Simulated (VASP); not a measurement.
# Fe in VASP: a series of runs

Runs on Fe. Level: PBEsol. Tasks: single point, relaxation of cell and atoms.

Everything below comes from runs of VASP 6.6.1. Logs are shortened: lines on timing, memory, paths and dates and some standing lists are left out, and cuts for length are marked.

### Step 1. The cell of the first run

It takes space group Im-3m (No. 229, cubic). The conventional cell has a = 2.786 Å, b = 2.786 Å, c = 2.786 Å, α = 90.00°, β = 90.00°, γ = 90.00°. Within 3.2 Å of Fe (site symmetry m-3m) lie 14 Fe at 2.41 to 2.79 Å.

### Step 2. Single point, PBEsol, collinear spin, ferromagnetic start

INCAR

```
ALGO = Normal
EDIFF = 1E-6
ENCUT = 520
GGA = PS
ISIF = 2
ISMEAR = 0
ISPIN = 2
LASPH = True
LCHARG = False
LMAXMIX = 4
LORBIT = 11
LREAL = False
LWAVE = False
MAGMOM = 2.37
NBANDS = 14
NELM = 150
PREC = Accurate
SIGMA = 0.1
```

KPOINTS

```
k-points
0
Gamma
  20 20 20
```

POSCAR

```
Fe
1.0
   -1.3929049046      1.3929049046      1.3928958161
    1.3929049046     -1.3929049046      1.3928958161
    1.3929049046      1.3929049046     -1.3928958161
Fe
1
Direct
    0.0000000000      0.0000000000      0.0000000000
```

Potentials or basis: VASP PAW PBE potentials, release 64 (Fe).

The run is started by

```bash
> cat potpaw_PBE.64/Fe/POTCAR > POTCAR
> mpirun -np 1 vasp_std > vasp.out
```

OUTCAR:

```text
EDIFF = 1E-6
   ENCUT = 520
   GGA = PS
   ISIF = 2
   ISMEAR = 0
   ISPIN = 2
   LASPH = True
   LORBIT = 11
   LREAL = False
   NELM = 150
   PREC = Accurate

 ion  position               nearest neighbor table
   1  0.000  0.000  0.000-

  LATTYP: Found a body centered cubic cell.
 ALAT       =     2.7858037502

  Lattice vectors:

 A1 = (  -1.3929049046,   1.3929049046,   1.3928958161)
 A2 = (   1.3929049046,  -1.3929049046,   1.3928958161)
 A3 = (   1.3929049046,   1.3929049046,  -1.3928958161)

Analysis of symmetry for initial positions (statically):
=====================================================================
 Subroutine PRICEL returns:
 Original cell was already a primitive cell.

 Routine SETGRP: Setting up the symmetry group for a
 body centered cubic supercell.

 Subroutine GETGRP returns: Found 48 space group operations
 (whereof 48 operations were pure point group operations)
 out of a pool of 48 trial point group operations.

The static configuration has the point symmetry O_h .

Analysis of symmetry for dynamics (positions and initial velocities):
=====================================================================
 Subroutine PRICEL returns:
 Original cell was already a primitive cell.

 Routine SETGRP: Setting up the symmetry group for a
 body centered cubic supercell.

 Subroutine GETGRP returns: Found 48 space group operations
 (whereof 48 operations were pure point group operations)
 out of a pool of 48 trial point group operations.

The dynamic configuration has the point symmetry O_h .

Analysis of structural, dynamic, and magnetic symmetry:
=====================================================================
 Subroutine PRICEL returns:
 Original cell was already a primitive cell.

 Routine SETGRP: Setting up the symmetry group for a
 body centered cubic supercell.

 Subroutine GETGRP returns: Found 48 space group operations
 (whereof 48 operations were pure point group operations)
 out of a pool of 48 trial point group operations.

The overall configuration has the point symmetry O_h .

 Subroutine INISYM returns: Found 48 space group operations
 (whereof 48 operations are pure point group operations),
 and found     1 'primitive' translations

----------------------------------------------------------------------------------------

                                     Primitive cell

  volume of cell :      10.8099

  direct lattice vectors                    reciprocal lattice vectors
    -1.392904905  1.392904905  1.392895816     0.000000000  0.358962050  0.358964392
     1.392904905 -1.392904905  1.392895816     0.358962050  0.000000000  0.358964392
     1.392904905  1.392904905 -1.392895816     0.358962050  0.358962050  0.000000000

  length of vectors
     2.412576818  2.412576818  2.412576818     0.507650656  0.507650656  0.507648999

  position of ions in fractional coordinates (direct lattice)
     0.000000000  0.000000000  0.000000000

  ion indices of the primitive-cell ions
   primitive index   ion index
                 1           1

----------------------------------------------------------------------------------------

 KPOINTS: k-points

Automatic generation of k-mesh.
 Grid dimensions read from file:
 generate k-points for:   20   20   20

 Generating k-lattice:

  Cartesian coordinates                     Fractional coordinates (reciprocal lattice)
     0.000000000  0.017948102  0.017948220     0.050000000  0.000000000 -0.000000000
     0.017948102  0.000000000  0.017948220     0.000000000  0.050000000 -0.000000000
     0.017948102  0.017948102  0.000000000     0.000000000  0.000000000  0.050000000

  Length of vectors
     0.025382533  0.025382533  0.025382450

  Shift w.r.t. Gamma in fractional coordinates (k-lattice)
     0.000000000  0.000000000  0.000000000

 Subroutine IBZKPT returns following result:
 ===========================================

 Found    256 irreducible k-points:

 Following reciprocal coordinates:
            Coordinates               Weight
  0.000000  0.000000  0.000000      1.000000
  0.050000  0.000000  0.000000     12.000000
  0.100000 -0.000000  0.000000     12.000000
  0.150000 -0.000000  0.000000     12.000000
  0.200000 -0.000000  0.000000     12.000000
  0.250000 -0.000000  0.000000     12.000000
[... 16 lines left out ...]
  0.200000  0.100000  0.000000     48.000000
  0.250000  0.100000  0.000000     48.000000
 [... further k-points ...]
   k-points           NKPTS =    256   k-points in BZ     NKDIM =    256   number of bands    NBANDS=     14
   number of dos      NEDOS =    301   number of ions     NIONS =      1
   total plane-waves  NPLWV =   5832
   dimension x,y,z NGX =    18 NGY =   18 NGZ =   18
   dimension x,y,z NGXF=    36 NGYF=   36 NGZF=   36
   ions per type =               1
   NGX,Y,Z   is equivalent  to a cutoff of  12.40, 12.40, 12.40 a.u.
   NGXF,Y,Z  is equivalent  to a cutoff of  24.81, 24.81, 24.81 a.u.
 SYSTEM =  unknown system
   PREC   = accura    normal or accurate (medium, high low for compatibility)
   ISTART =      0    job   : 0-new  1-cont  2-samecut
   ICHARG =      2    charge: 1-file 2-atom 10-const
   ISPIN  =      2    spin polarized calculation?
   LNONCOLLINEAR =      F non collinear calculations
   LSORBIT =      F    spin-orbit coupling
   LASPH  =      T    aspherical Exc in radial PAW
   ENCUT  =  520.0 eV  38.22 Ry    6.18 a.u.   4.49  4.49  4.49*2*pi/ulx,y,z
   NELM   =    150;   NELMIN=  2; NELMDL= -5     # of ELM steps
   EDIFF  = 0.1E-05   stopping-criterion for ELM
   LREAL  =      F    real-space projection
   EDIFFG = 0.1E-04   stopping-criterion for IOM
   NSW    =      0    number of steps for IOM
   IBRION =     -1    ionic relax: 0-MD 1-quasi-New 2-CG
   NFREE  =      0    steps in history (QN), initial steepest desc. (CG)
   ISIF   =      2    stress and relaxation
   ISYM   =      2    0-nonsym 1-usesym 2-fastsym
   POTIM  = 0.5000    time-step for ionic-motion
   TEBEG  =    0.0;   TEEND  =   0.0 temperature during run
   PSTRESS=    0.0 pullay stress
   NELECT =       8.0000    total number of electrons
   NUPDOWN=      -1.0000    fix difference up-down
   EMIN   =  10.00;   EMAX   =-10.00  energy-range for DOS
   EFERMI =   0.00;   METHOD = LEGACY
   ISMEAR =     0;   SIGMA  =   0.10  broadening in eV -4-tet -1-fermi 0-gaus
   EFERMI_NEDOS =   21; number of points for ismear=-14 and -15
   IALGO  =     38    algorithm
   IMIX   =      4    mixing-type and parameters
     AMIX     =   0.40;   BMIX     =  1.00
     AMIX_MAG =   1.60;   BMIX_MAG =  1.00
  volume/ion in A,a.u.               =      10.81        72.95
  Fermi-wavevector in a.u.,A,eV,Ry     =   1.480804  2.798314 29.834598  2.192781
  Thomas-Fermi vector in A             =   2.594793
   LORBIT       =     11    0 simple, 1 ext, 2 COOP (PROOUT), +10 PAW based schemes
   GGA     = PS    functional components
   LHFCALC =     F    Hartree Fock is set to
   AEXX    =    0.0000 exact exchange contribution
   IVDW    =     0    specifies the selected vdW correction
   LEPSILON=     F    determine dielectric tensor
   LRPA    =     F    only Hartree local field effects (RPA)
 spin polarized calculation
 Gauss-broadening in eV      SIGMA  =   0.10
  energy-cutoff  :      520.00
  volume of cell :       10.81
 maximum number of plane-waves:       321
 NGX is ok and might be reduce to    18
   NGX =  9   NGY =  9   NGZ =  9

 number of electron       8.0000004 magnetization       2.0915782

 Free energy of the ion-electron system (eV)
  ---------------------------------------------------
  ext. energy  EPLUGINS =         0.00000000
  ---------------------------------------------------
  free energy    TOTEN  =        -8.92150108 eV

  energy without entropy =       -8.91725593  energy(sigma->0) =       -8.91937850

 E-fermi :   6.2043     XC(G=0): -13.5646

 val. band max:        6.2018658740   @ k =  -0.4500   0.4500   0.0500
 cond. band min:       6.2144671311   @ k =  -0.4000   0.4500   0.0500
 fundamental gap:      0.0126012570
 Fermi energy:         6.2043051227

 spin component 1

 k-point     1 :       0.0000    0.0000    0.0000
  band No.  band energies     occupation
      1      -2.6263      1.00000
      2       3.7895      1.00000
      3       3.7895      1.00000
      4       3.7895      1.00000
      5       5.1482      1.00000
      6       5.1482      1.00000
      7      31.6067      0.00000
      8      31.6067      0.00000
      9      31.6068      0.00000
     10      37.0382      0.00000
     11      37.0383      0.00000
     12      39.6067      0.00000
     13      39.6069      0.00000
     14      39.6069      0.00000
[... 375 lines left out ...]
 k-point    24 :       0.2500    0.1000    0.0000
  band No.  band energies     occupation
      1       0.6295      1.00000
      2       3.0061      1.00000
      3       3.4944      1.00000
      4       4.9499      1.00000
      5       5.3649      1.00000
      6       5.9643      0.99966
      7      20.3474      0.00000
      8      24.8500      0.00000
      9      28.5633      0.00000
     10      31.9127      0.00000
     11      36.5930      0.00000
     12      38.0783      0.00000
     13      43.8460      0.00000
     14      46.0559      0.00000

 [... further k-points ...]

 spin component 2

 k-point     1 :       0.0000    0.0000    0.0000
  band No.  band energies     occupation
      1      -2.3607      1.00000
      2       5.6077      1.00000
      3       5.6077      1.00000
      4       5.6077      1.00000
      5       7.7137      0.00000
      6       7.7139      0.00000
      7      31.5354      0.00000
      8      31.5354      0.00000
      9      31.5356      0.00000
     10      37.3655      0.00000
     11      37.3656      0.00000
     12      40.3204      0.00000
     13      40.3206      0.00000
     14      40.3206      0.00000
[... 375 lines left out ...]
 k-point    24 :       0.2500    0.1000    0.0000
  band No.  band energies     occupation
      1       1.1465      1.00000
      2       4.6876      1.00000
      3       5.0306      1.00000
      4       7.3023      0.00000
      5       7.8061      0.00000
      6       8.0121      0.00000
      7      21.1610      0.00000
      8      25.3313      0.00000
      9      29.1712      0.00000
     10      32.2641      0.00000
     11      37.1477      0.00000
     12      38.5014      0.00000
     13      44.1691      0.00000
     14      46.5784      0.00000

 [... further k-points ...]
[... 5 lines left out ...]
  --------------------------------------------------------------------------------------
  -------------------------------------------------------------------------------------
  Total       -0.0034496     -0.0034496     -0.0034496      0.0000000     -0.0000000     -0.0000000
  in kB       -0.5112839     -0.5112839     -0.5112772      0.0000000     -0.0000000     -0.0000000
  external PRESSURE =      -0.5112816 kB  Pullay stress =       0.0000000 kB

 VOLUME and BASIS-vectors are now :
 -----------------------------------------------------------------------------
  energy-cutoff  :      520.00
  volume of cell :       10.81
      direct lattice vectors                 reciprocal lattice vectors
    -1.392904905  1.392904905  1.392895816     0.000000000  0.358962050  0.358964392
     1.392904905 -1.392904905  1.392895816     0.358962050  0.000000000  0.358964392
     1.392904905  1.392904905 -1.392895816     0.358962050  0.358962050  0.000000000

 POSITION                                       TOTAL-FORCE (eV/Angst)
 -----------------------------------------------------------------------------------
      0.00000      0.00000      0.00000         0.000000      0.000000     -0.000000
 -----------------------------------------------------------------------------------
    total drift:                                0.000000      0.000000      0.000000

  FREE ENERGIE OF THE ION-ELECTRON SYSTEM (eV)
  ---------------------------------------------------
  free  energy   TOTEN  =        -8.9215010833 eV

  energy  without entropy=       -8.9172559264  energy(sigma->0) =       -8.91937850

 total charge

# of ion       s       p       d       tot
------------------------------------------
    1        0.512   0.592   6.277   7.381

 magnetization (x)

# of ion       s       p       d       tot
------------------------------------------
    1       -0.012  -0.049   2.134   2.073
```

Run time: 29 s. Hardware: 1 thread of Intel Xeon 6975P-C, shared host; peak memory 0.18 GiB.

What came out:

| Item | Value |
| --- | --- |
| Free energy | -8.9215 eV |
| Pressure | -0.1 GPa |
| Net moment | 2.09 μB per cell |
| Site moments | Fe +2.07 μB |
| Valence electrons inside the program's atomic spheres | Fe 7.38 |

Caveat: the PAW data sets were made with another functional, which shifts forces and pressure a little.

### Step 3. Relaxation of cell and atoms, PBEsol, collinear spin, ferromagnetic start

This run uses another cell than the first one, of 11.36 Å³/atom, 1.051 times its volume.

INCAR

```
SYSTEM = Fe
PREC = Accurate
ENCUT = 600
EDIFF = 1E-7
ISMEAR = 0
SIGMA = 0.1
LREAL = .FALSE.
LASPH = .TRUE.
NELM = 150
ALGO = Normal
ISIF = 3
LWAVE = .FALSE.
LCHARG = .FALSE.
ISPIN = 2
MAGMOM = 2.42
LORBIT = 11
LMAXMIX = 4
GGA = PS
IBRION = 2
NSW = 80
EDIFFG = -0.05
```

KPOINTS

```
Automatic mesh
0
G
  10 10 10
  0 0 0
```

POSCAR

```
Fe
1.0
   -1.4450917292      1.4450917292      1.3600072005
    1.4450917292     -1.4450917292      1.3600072005
    1.4450917292      1.4450917292     -1.3600072005
Fe
1
Direct
    0.0000000000      0.0000000000      0.0000000000
```

Potentials or basis: VASP PAW PBE potentials, release 64 (Fe).

The run is started by

```bash
> cat potpaw_PBE.64/Fe/POTCAR > POTCAR
> mpirun -np 1 vasp_std > vasp.out
```

Wall time 43 s (1 thread of Intel Xeon 6975P-C (Granite Rapids), shared host); peak memory 0.15 GiB.

The run converged. Its results:

```yaml
Free_energy: -8.9279 eV
Relaxed_volume: 10.82 Å³/atom
Relaxed_cell: a = 2.413 Å, b = 2.413 Å, c = 2.413 Å, α = 109.51°, β = 109.51°, γ = 109.40°
Space_group_after_relaxing_to_0.05_Å: Im-3m (No. 229)
Energy_gained_by_relaxing: 34.2 meV/atom
Ionic_steps: 5
Pressure_after_relaxing: 0.4 GPa
Net_moment: 2.13 μB per cell
Site_moments: Fe +2.11 μB
Valence_electrons_inside_the_program's_atomic_spheres: Fe 7.38
```

Stress tensor (GPa, compression positive):
```
0.45 0.00 0.00
0.00 0.45 0.00
0.00 0.00 0.18
```

Step by step:
| step | energy change (eV) | largest force (eV/Å) | pressure (GPa) | volume (Å³) |
| --- | --- | --- | --- | --- |
| 1 | 0.0000 | 0.0000 | -9.96 | 11.36 |
| 2 | -0.0053 | 0.0000 | 14.60 | 10.23 |
| 3 | -0.0264 | 0.0000 | 1.98 | 10.74 |
| 4 | -0.0335 | 0.0000 | 0.87 | 10.80 |
| 5 | -0.0342 | 0.0000 | 0.36 | 10.82 |

Final structure:
```cif
data_structure
_symmetry_space_group_name_H-M 'P 1'
_symmetry_Int_Tables_number 1
_cell_length_a 2.4134
_cell_length_b 2.4134
_cell_length_c 2.4134
_cell_angle_alpha 109.509
_cell_angle_beta 109.509
_cell_angle_gamma 109.395
_cell_volume 10.82
loop_
_atom_site_label
_atom_site_type_symbol
_atom_site_fract_x
_atom_site_fract_y
_atom_site_fract_z
_atom_site_occupancy
Fe1 Fe 0.00000 0.00000 0.00000 1
```

Levels at points of the mesh, in eV from the Fermi level:
Spin up:
```csv
k point,band 1,band 2,band 3,band 4,band 5,band 6,band 7,band 8,band 9
"(0.00, 0.00, 0.00)",-8.88,-2.49,-2.49,-2.49,-1.12,-1.11,25.32,25.35,25.35
"(0.50, 0.00, 0.00)",-5.30,-3.67,-1.06,-0.91,0.35,0.42,7.69,18.64,20.85
"(0.50, 0.50, 0.00)",-5.30,-3.68,-1.06,-0.90,0.36,0.42,7.71,18.61,20.81
"(0.50, 0.50, 0.50)",-5.22,-5.21,0.13,0.13,0.13,10.09,10.14,10.14,16.08
```
Spin down:
```
           k point  band 1  band 2  band 3  band 4  band 5  band 6
(0.00, 0.00, 0.00)   -8.63   -0.62   -0.62   -0.61    1.46    1.47
(0.50, 0.00, 0.00)   -4.04   -1.98    0.56    1.35    1.75    2.60
(0.50, 0.50, 0.00)   -4.04   -2.00    0.58    1.36    1.75    2.60
(0.50, 0.50, 0.50)   -3.50   -3.50    2.27    2.28    2.28   10.44
```

Caveat: the PAW data sets were made with another functional, which shifts forces and pressure a little.
